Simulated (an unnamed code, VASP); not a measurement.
Two plane-wave programs on SrCoN2

Contents of INCAR:

```
SYSTEM = SrCoN2
ALGO = Normal ; EDIFF = 1E-6
EDIFFG = -0.04 ; ENCUT = 600
GGA = PE ; IBRION = 2
ISIF = 3 ; ISMEAR = 0
ISPIN = 2 ; LASPH = .TRUE.
LCHARG = .FALSE. ; LMAXMIX = 4
LORBIT = 11 ; LREAL = .FALSE.
LWAVE = .FALSE. ; MAGMOM = 0 3 0 0
NELM = 150 ; NSW = 90
PREC = Accurate ; SIGMA = 0.1
```

Contents of KPOINTS:

```
k-points
0
G
  4 4 4
  0 0 0
```

POSCAR

```
SrCoN2
1.0
    4.0590000000      0.0000000000      0.0000000000
    0.0000000000      4.0590000000      0.0000000000
    0.0000000000      0.0000000000      3.7606540700
Sr Co N
1 1 2
Direct
    0.5000000000      0.5000000000      0.5000000000
    0.0000000000      0.0000000000      0.0000000000
    0.5000000000      0.0000000000      0.0000000000
    0.0000000000      0.5000000000      0.0000000000
```

Input for the unnamed code:

```yaml
crystal:
  lattice:
    - [4.059, 0.0, 0.0]
    - [0.0, 4.059, 0.0]
    - [0.0, 0.0, 3.76065407]
  atoms:
    - { symbol: Sr, position: [0.5, 0.5, 0.5] }
    - { symbol: Co, position: [0.0, 0.0, 0.0], spin: 3.0 }
    - { symbol: "N", position: [0.5, 0.0, 0.0] }
    - { symbol: "N", position: [0.0, 0.5, 0.0] }
basis:
  ecutwfc: 420
kpoints:
  mp_grid: { grid: [4, 4, 4] }
hamiltonian:
  xc: pbe
scf:
  occupations: { method: gaussian, width: 0.1 }
  lower_state_search: "off"
output:
  forces: true
  stress: true
  eigenvalues: true
  populations: true
magnetization:
  spin_polarized: true
relax:
  adjacent_minimum: "off"
  f_tol: 0.04
  max_steps: 70
  cell: { stress_tol: 0.4 }
```

Alike in both runs: task relaxation of cell and atoms; functional PBE; k mesh 4 × 4 × 4; occupations gaussian, width 0.1 eV; collinear spin.

```csv
,VASP,unnamed code
version,VASP 6.6.1,unnamed code
potentials or method,"VASP PAW PBE potentials, release 64 (Sr_sv, Co, N)","scalar-relativistic, plane waves, PAW"
plane-wave cutoff (eV),600,420
valence electrons in the cell,29,37
```

The unnamed code gave:

| Item | Value |
| --- | --- |
| gap on the k mesh at the Fermi level, each at its own relaxed structure (eV) | none |
| net moment per atom (μB) | 0.52 |
| size of the moment on the site where the two differ most (μB) | 0.45 |
| relaxed volume (Å³/atom) | 13.59 |
| relaxed length of the cell vector where the two differ most in proportion (Å) | 3.939 |

Estimate VASP's values.

gap on the k mesh at the Fermi level, each at its own relaxed structure (eV): none; net moment per atom (μB): 0.52; size of the moment on the site where the two differ most (μB): 0.44; relaxed volume (Å³/atom): 13.66; relaxed length of the cell vector where the two differ most in proportion (Å): 3.951.

Site moments also hang on the region over which each program counts them. A gap of «none» marks a metal or a gap that the smearing closes. VASP's potentials hold 29 valence electrons a cell and the unnamed code's 37, so a difference there can come from the potentials and not from the codes.

The k mesh is coarse, so the values compare programs but aren't converged.

Cost of the runs:

- unnamed code: 23 s of wall time on 1 thread of an Intel Xeon Platinum 8488C (Sapphire Rapids), started by `dft run input.yaml --threads 1 --pin off --max-ram 2048MiB --backend cpu --events-out ev --progress --plain --runs-dir out`.

Each time is that of a single run on a shared host, so it is rough. The unnamed code's time covers its whole relaxation, of 6 steps. The unnamed code was a development build. These times show the scale of the cost.
